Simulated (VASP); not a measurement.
# Hf (C2/m) in VASP: single point with r2SCAN

Aim: the single point of Hf with r2SCAN.

Everything below comes from runs of VASP 6.6.1. Logs are shortened: lines on timing, memory, paths and dates and some standing lists are left out, and cuts for length are marked.

### 1 The cell of the first run

The typed cell holds 1 atom: a = 3.080 Å, b = 3.080 Å, c = 3.174 Å, α = 119.00°, β = 119.00°, γ = 90.00°.

### 2 Single point, r2SCAN

The input, POSCAR:

```
Hf
1.0
    3.0803620512     -0.0000001260      0.0008811462
   -0.0000001260      3.0803620512      0.0008811462
   -1.5395185331     -1.5395185331      2.3095961722
Hf
1
Direct
    0.0000000000      0.0000000000      0.0000000000
```

The input, INCAR.step1:

```
PREC = Accurate
ENCUT = 550
ISMEAR = 0
SIGMA = 0.1
LREAL = False
LASPH = True
NELM = 120
NBANDS = 11
GGA = PE
ALGO = Normal
EDIFF = 1E-5
LWAVE = True
LCHARG = False
GGA_COMPAT = False
```

The input, INCAR.step2:

```
PREC = Accurate
ENCUT = 550
EDIFF = 1E-6
ISMEAR = 0
SIGMA = 0.1
LREAL = False
LASPH = True
NELM = 120
ALGO = Normal
ISIF = 2
LWAVE = False
LCHARG = False
METAGGA = R2SCAN
LMIXTAU = True
NBANDS = 11
ISTART = 1
GGA_COMPAT = False
```

The input, KPOINTS:

```
Automatic mesh
0
Gamma
  11 11 15
```

Potentials or basis: VASP PAW PBE potentials, release 64 (Hf_pv).

Command:

```sh
> cat potpaw_PBE.64/Hf_pv/POTCAR > POTCAR
> cp INCAR.step1 INCAR
> mpirun -np 1 vasp_std > vasp.out
> cp INCAR.step2 INCAR
> mpirun -np 1 vasp_std > vasp.out
```

OUTCAR:

```text
PREC = Accurate
   ENCUT = 550
   EDIFF = 1E-6
   ISMEAR = 0
   LREAL = False
   LASPH = True
   NELM = 120
   ISIF = 2
   METAGGA = R2SCAN
   ISTART = 1

 ion  position               nearest neighbor table
   1  0.000  0.000  0.000-

  LATTYP: Found a base centered monoclinic cell.
 ALAT       =     4.3562899681
 B/A-ratio  =     1.0000000000
 C/A-ratio  =     0.7286086195
 COS(beta)  =    -0.6856498519

  Lattice vectors:

 A1 = (   3.0803620512,  -0.0000001260,   0.0008811462)
 A2 = (  -0.0000001260,   3.0803620512,   0.0008811462)
 A3 = (  -1.5395185331,  -1.5395185331,   2.3095961722)

Analysis of symmetry for initial positions (statically):
=====================================================================
 Subroutine PRICEL returns:
 Original cell was already a primitive cell.

 Routine SETGRP: Setting up the symmetry group for a
 base centered monoclinic supercell.

 Subroutine GETGRP returns: Found  4 space group operations
 (whereof  4 operations were pure point group operations)
 out of a pool of  4 trial point group operations.

The static configuration has the point symmetry C_2h.

Analysis of symmetry for dynamics (positions and initial velocities):
=====================================================================
 Subroutine PRICEL returns:
 Original cell was already a primitive cell.

 Routine SETGRP: Setting up the symmetry group for a
 base centered monoclinic supercell.

 Subroutine GETGRP returns: Found  4 space group operations
 (whereof  4 operations were pure point group operations)
 out of a pool of  4 trial point group operations.

The dynamic configuration has the point symmetry C_2h.

 Subroutine INISYM returns: Found  4 space group operations
 (whereof  4 operations are pure point group operations),
 and found     1 'primitive' translations

----------------------------------------------------------------------------------------

                                     Primitive cell

  volume of cell :      21.9233

  direct lattice vectors                    reciprocal lattice vectors
     3.080362051 -0.000000126  0.000881146     0.324575287 -0.000061864  0.216312460
    -0.000000126  3.080362051  0.000881146    -0.000061864  0.324575287  0.216312460
    -1.539518533 -1.539518533  2.309596172    -0.000123807 -0.000123807  0.432811072

  length of vectors
     3.080362177  3.080362177  3.174030420     0.390051537  0.390051537  0.432811107

  position of ions in fractional coordinates (direct lattice)
[... 83 lines left out ...]
   ISIF   =      2    stress and relaxation
   ISYM   =      2    0-nonsym 1-usesym 2-fastsym
   POTIM  = 0.5000    time-step for ionic-motion
   TEBEG  =    0.0;   TEEND  =   0.0 temperature during run
   PSTRESS=    0.0 pullay stress
   NELECT =      10.0000    total number of electrons
   NUPDOWN=      -1.0000    fix difference up-down
   EMIN   =  10.00;   EMAX   =-10.00  energy-range for DOS
   EFERMI =   0.00;   METHOD = LEGACY
   ISMEAR =     0;   SIGMA  =   0.10  broadening in eV -4-tet -1-fermi 0-gaus
   EFERMI_NEDOS =   21; number of points for ismear=-14 and -15
   IALGO  =     38    algorithm
   IMIX   =      4    mixing-type and parameters
     AMIX     =   0.40;   BMIX     =  1.00
     AMIX_MAG =   1.60;   BMIX_MAG =  1.00
  volume/ion in A,a.u.               =      21.92       147.95
  Fermi-wavevector in a.u.,A,eV,Ry     =   1.260201  2.381434 21.607497  1.588106
  Thomas-Fermi vector in A             =   2.393722
   LORBIT       =      0    0 simple, 1 ext, 2 COOP (PROOUT), +10 PAW based schemes
   METAGGA = R2SCAN    functional components
   LHFCALC =     F    Hartree Fock is set to
   AEXX    =    0.0000 exact exchange contribution
   IVDW    =     0    specifies the selected vdW correction
   LEPSILON=     F    determine dielectric tensor
   LRPA    =     F    only Hartree local field effects (RPA)
 non-spin polarized calculation
 Gauss-broadening in eV      SIGMA  =   0.10
  energy-cutoff  :      550.00
  volume of cell :       21.92
 maximum number of plane-waves:       656
   NGX = 11   NGY = 11   NGZ = 13

 number of electron       9.9999999 magnetization

 Free energy of the ion-electron system (eV)
  ---------------------------------------------------
  ext. energy  EPLUGINS =         0.00000000
  ---------------------------------------------------
  free energy    TOTEN  =       -45.05645090 eV

  energy without entropy =      -45.04846740  energy(sigma->0) =      -45.05245915

 E-fermi :   4.7447     XC(G=0): -12.2744

 val. band max:        4.7431913703   @ k =   0.2727   0.2727   0.4000
 cond. band min:       4.7447088502   @ k =  -0.2727   0.0909   0.2000
 fundamental gap:      0.0015174799
 Fermi energy:         4.7447020483

 k-point     1 :       0.0000    0.0000    0.0000
  band No.  band energies     occupation
      1     -26.2986      2.00000
      2     -26.2938      2.00000
      3     -26.2907      2.00000
      4      -2.8734      2.00000
      5       5.9078      0.00000
      6       6.6258      0.00000
      7       6.6258      0.00000
      8       8.8515      0.00000
      9       9.9301      0.00000
     10      16.7072      0.00000
     11      16.8052      0.00000
[... 309 lines left out ...]
 k-point    24 :      -0.1818    0.1818    0.0000
  band No.  band energies     occupation
      1     -26.5688      2.00000
      2     -26.4128      2.00000
      3     -26.3828      2.00000
      4      -1.2880      2.00000
      5       4.9507      0.00358
      6       6.9858      0.00000
      7       7.3722      0.00000
      8       7.6819      0.00000
      9       9.7095      0.00000
     10      16.8051      0.00000
     11      20.1071      0.00000

 [... further k-points ...]

------------------------ aborting loop because EDIFF is reached ----------------------------------------

  FORCE on cell =-STRESS in cart. coord.  units (eV):
  Direction    XX          YY          ZZ          XY          YZ          ZX
  --------------------------------------------------------------------------------------
  -------------------------------------------------------------------------------------
  Total        0.4388732      0.4388732     -0.0637324      0.0324308     -0.0003367     -0.0003367
  in kB       32.0733588     32.0733588     -4.6576372      2.3700792     -0.0246056     -0.0246029
  external PRESSURE =      19.8296934 kB  Pullay stress =       0.0000000 kB

 VOLUME and BASIS-vectors are now :
 -----------------------------------------------------------------------------
  energy-cutoff  :      550.00
  volume of cell :       21.92
      direct lattice vectors                 reciprocal lattice vectors
     3.080362051 -0.000000126  0.000881146     0.324575287 -0.000061864  0.216312460
    -0.000000126  3.080362051  0.000881146    -0.000061864  0.324575287  0.216312460
    -1.539518533 -1.539518533  2.309596172    -0.000123807 -0.000123807  0.432811072

 POSITION                                       TOTAL-FORCE (eV/Angst)
 -----------------------------------------------------------------------------------
      0.00000      0.00000      0.00000         0.000000     -0.000000      0.000000
 -----------------------------------------------------------------------------------
    total drift:                                0.000000      0.000000      0.000000

  FREE ENERGIE OF THE ION-ELECTRON SYSTEM (eV)
  ---------------------------------------------------
  free  energy   TOTEN  =       -45.0564509032 eV

  energy  without entropy=      -45.0484674044  energy(sigma->0) =      -45.05245915
```

Wall time 2.7 min (1 thread of Intel Xeon (Emerald Rapids), shared host); peak memory 0.25 GiB.

What came out:

```
Free energy            : -45.0565 eV
Pressure               : 2.0 GPa
Band gap on the k mesh : zero (bands 5 and 6 overlap by 1.87 eV)
```

Stress tensor (GPa, compression positive):
```
 3.21  0.24  0.00
 0.24  3.21  0.00
 0.00  0.00 -0.47
```

Levels at points of the mesh, in eV from the Fermi level:
```
           k point  band 3  band 4  band 5  band 6  band 7  band 8
(0.00, 0.00, 0.00)  -31.04   -7.62    1.16    1.88    1.88    4.11
```

Caveat: the PAW data sets were made with another functional, which shifts forces and pressure a little; spin-orbit coupling is left out, which moves the levels of the heavy elements.
